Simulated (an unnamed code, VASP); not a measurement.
# MgZrH4: VASP beside the unnamed code

```
Mg Zr H
1.0
     4.30930    0.00000    0.00000
     0.00000    4.30930    0.00000
     0.00000    0.00000    2.85252
Mg Zr H
1 1 4
Cartesian
  0.0000 0.0000 0.0000
  2.1547 2.1547 0.0000
  2.7626 0.0000 1.4263
  1.5467 0.0000 1.4263
  0.0000 1.5467 1.4263
  0.0000 2.7626 1.4263
```

Alike in both runs: functional PBE; k mesh 3 × 3 × 3; occupations gaussian, width 0.15 eV; no spin polarisation.

The unnamed code relaxed the structure, and its values are those at the end. VASP's run is a single point on that final structure, the one shown.

|  | VASP | unnamed code |
| --- | --- | --- |
| version | VASP 6.6.1 | unnamed code |
| potentials or method | VASP PAW PBE potentials, release 64 (Mg, Zr_sv, H) | scalar-relativistic, plane waves, PAW |
| plane-wave cutoff (eV) | 600 | 420 |
| valence electrons in the cell | 18 | 26 |

|  | VASP | unnamed code | unnamed code less VASP |
| --- | --- | --- | --- |
| gap on the k mesh at the Fermi level (eV) | none | none | - |
| pressure (GPa) | 0.1 | 0.2 | +0.02 |
| rms of the force components (eV/Å) | 0.003 | 0.006 | +0.0032 |

A gap of «none» marks a metal or a gap that the smearing closes. VASP's potentials hold 18 valence electrons a cell and the unnamed code's 26, so a difference there can come from the potentials and not from the codes.

The k mesh is coarse, so the values compare programs but aren't converged.

How long it took:

- unnamed code: 8 s of wall time on 1 thread of an Intel Xeon 6975P-C (Granite Rapids), started by `dft run input.yaml --threads 1 --pin off --max-ram 2560MiB --backend cpu --events-out ev --progress --plain --runs-dir out`.

Each run was timed once on a shared host, so it is rough. The unnamed code's time covers its whole relaxation, of 16 steps. The unnamed code was a development build. These times show the scale of the cost.
